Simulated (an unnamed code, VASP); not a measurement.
One calculation of RbFe2, two programs

```
Rb Fe
1.0
     0.00000    2.96973    2.96973
     2.96973    0.00000    2.96973
     2.96973    2.96973    0.00000
Rb Fe
1 2
Direct
  0.00000 0.00000 0.00000
  0.25000 0.25000 0.25000
  0.75000 0.75000 0.75000
```

Alike in both runs: functional r2SCAN; k mesh 5 × 5 × 5; occupations fermi-dirac, width 0.0106 eV; no spin polarisation.

The unnamed code relaxed the structure, and its values are those at the end. VASP's run is a single point on that final structure, the one shown.

|  | VASP | unnamed code |
| --- | --- | --- |
| version | VASP 6.6.1 | unnamed code |
| potentials or method | VASP PAW PBE potentials, release 64 (Rb_sv, Fe) | PAW plane waves |
| plane-wave cutoff (eV) | 660 | 500 |
| valence electrons in the cell | 25 | 41 |

|  | VASP | unnamed code | unnamed code less VASP |
| --- | --- | --- | --- |
| gap on the k mesh at the Fermi level (eV) | none | none | - |
| pressure (GPa) | 1.3 | 0.0 | -1.35 |

VASP's potentials were made for PBE, not for r2SCAN. A gap of «none» marks a metal or a gap that the smearing closes. The functional is the same, so the differences come from potentials, cutoffs and numerics. VASP's potentials hold 25 valence electrons a cell and the unnamed code's 41, so a difference there can come from the potentials and not from the codes.

The k mesh is coarse, so the values compare programs but aren't converged.

Cost of the runs:

- unnamed code: 25 s of wall time on 1 thread of an Intel Xeon Platinum 8259CL (Skylake/Cascade Lake), started by `dft run input.yaml --threads 1 --pin off --max-ram 2560MiB --backend cpu --events-out ev --progress --plain --runs-dir out`.

Each run was timed once on a host shared with other jobs, which can slow it. The unnamed code's time covers its whole relaxation, of 8 steps. The unnamed code was a development build.
